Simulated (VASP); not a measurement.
Input of a VASP 6.6.1 run:

The input INCAR:

```
SYSTEM = Pt
PREC = Accurate
ENCUT = 600
EDIFF = 1E-6
ISMEAR = 0
SIGMA = 0.1
LREAL = .FALSE.
LASPH = .TRUE.
NELM = 100
ALGO = Fast
ISIF = 3
LWAVE = .FALSE.
LCHARG = .FALSE.
GGA = PS
IBRION = 2
NSW = 65
EDIFFG = -0.01
```

Contents of KPOINTS:

```
Automatic mesh
0
G
  18 18 3
  0 0 0
```

File POSCAR:

```
Pt
1.0
    2.7252000919      0.0000000000      0.0000000000
   -1.3626000460      2.3600925100      0.0000000000
    0.0000000000      0.0000000000     18.8263866355
Pt
8
Direct
    0.0000000000      0.0000000000      0.0000000000
    0.3333333333      0.6666666667      0.1250000000
    0.0000000000      0.0000000000      0.2500000000
    0.6666666667      0.3333333333      0.3750000000
    0.0000000000      0.0000000000      0.5000000000
    0.6666666667      0.3333333333      0.6250000000
    0.3333333333      0.6666666667      0.7500000000
    0.6666666667      0.3333333333      0.8750000000
```

Potentials or basis: VASP PAW PBE potentials, release 64 (Pt).

The run is started by

```bash
$ cat potpaw_PBE.64/Pt/POTCAR > POTCAR
$ mpirun -np 1 vasp_std > vasp.out
```

Question: Predict the relaxed volume.

Answer: 15.06 Å³/atom.

Question: Estimate the relaxed cell.

Answer: a = 2.749 Å, b = 2.749 Å, c = 18.408 Å, α = 90.00°, β = 90.00°, γ = 120.00°.

Question: Predict the space group after relaxing (to 0.1 Å).

Answer: P-3m1 (No. 164).

Final structure:
```cif
data_structure
_symmetry_space_group_name_H-M 'P 1'
_symmetry_Int_Tables_number 1
_cell_length_a 2.7489
_cell_length_b 2.7489
_cell_length_c 18.4076
_cell_angle_alpha 90.000
_cell_angle_beta 90.000
_cell_angle_gamma 120.000
_cell_volume 120.46
loop_
_atom_site_label
_atom_site_type_symbol
_atom_site_fract_x
_atom_site_fract_y
_atom_site_fract_z
_atom_site_occupancy
Pt1 Pt 0.00000 0.00000 0.99927 1
Pt2 Pt 0.33333 0.66667 0.12438 1
Pt3 Pt 0.00000 0.00000 0.24928 1
Pt4 Pt 0.66667 0.33333 0.37419 1
Pt5 Pt 0.00000 0.00000 0.50081 1
Pt6 Pt 0.66667 0.33333 0.62572 1
Pt7 Pt 0.33333 0.66667 0.75062 1
Pt8 Pt 0.66667 0.33333 0.87573 1
```

Caveat: the highest band is partly filled, so the run has too few bands; the PAW data sets were made with another functional, which shifts forces and pressure a little.

The PBEsol cell relaxation behind this (8 atoms in its input) needed 2.3 h (wall time) on one MPI rank of virtual AMD Turin. The host was shared with other jobs.
